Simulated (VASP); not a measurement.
Input of a VASP 6.6.1 run:

INCAR

```
SYSTEM = Ti6N
PREC = Accurate ; ENCUT = 520
EDIFF = 1E-6 ; ISMEAR = 0
SIGMA = 0.1 ; LREAL = .FALSE.
LASPH = .TRUE. ; NELM = 120
ALGO = Normal ; ISIF = 2
LWAVE = .FALSE. ; LCHARG = .FALSE.
GGA = PS ; NBANDS = 90
GGA_COMPAT = .FALSE. ; NELMDL = -8
```

File KPOINTS:

```
regular mesh
0
G
  3 3 1
  0 0 0
```

Contents of POSCAR:

```
Ti6N
1.0
    5.9000000000      0.0000000000      0.0000000000
    2.9500000000      5.1095500000      0.0000000000
    0.0000000000      0.0000000000     15.6846000000
Ti N
12 2
Direct
    0.0000000000      0.0000000000      0.0637568060
    0.5000000000      0.0000000000      0.0637568060
    0.0000000000      0.5000000000      0.0637568060
    0.5000000000      0.5000000000      0.0637568060
   -0.1648014340      0.3320171052      0.2048096859
    0.3293990898      0.3338082610      0.2015864606
   -0.1655964561      0.8325525731      0.2062287849
    0.3306796897      0.8364863833      0.2024327684
    0.0126466674      0.0041625975      0.3545505783
    0.4861938285      0.0081533599      0.3469575890
    0.0172145185      0.4727024885      0.3584758298
    0.4961220627      0.4961511288      0.3424649019
    0.1772322072      0.1705799924      0.5264198003
    0.2646621944      0.1195484925      0.5910775538
```

Potentials or basis: VASP PAW PBE potentials, release 64 (Ti_sv, N).

The run is started by

```bash
$ cat potpaw_PBE.64/Ti_sv/POTCAR potpaw_PBE.64/N/POTCAR > POTCAR
$ mpirun -np 1 vasp_std > vasp.out
```

Task: What does it give for the band gap on the k mesh?

Result: Zero (bands 77 and 78 overlap by 0.84 eV).

Task: What does it give for the largest force?

Result: 1.673 eV/Å.

Forces in eV/Å, atoms in the order of the input:
```
Ti  -0.126 -0.036  0.359
Ti   0.134 -0.095  0.200
Ti  -0.069  0.130  0.348
Ti   0.041 -0.001  0.169
Ti   0.029  0.000  0.100
Ti  -0.030  0.017  0.070
Ti   0.026 -0.034  0.095
Ti  -0.021  0.002 -0.012
Ti   0.011 -0.140 -0.374
Ti   0.013 -0.102 -0.234
Ti   0.054  0.070 -0.398
Ti   0.009  0.054 -0.096
N   -0.517  0.497 -1.512
N    0.446 -0.361  1.286
```

Caveat: the k points lie up to 0.41 Å⁻¹ apart, too coarse for converged energies and pressures of a metal; the standard files for N, O and F lose accuracy on very short bonds; there is no dipole correction, which matters where the two faces differ; the PAW data sets were made with another functional, which shifts forces and pressure a little.

The PBEsol single point behind this (14 atoms in its input) needed 17 min on one MPI rank of virtual AMD Turin. The host was shared, so the time is rough.
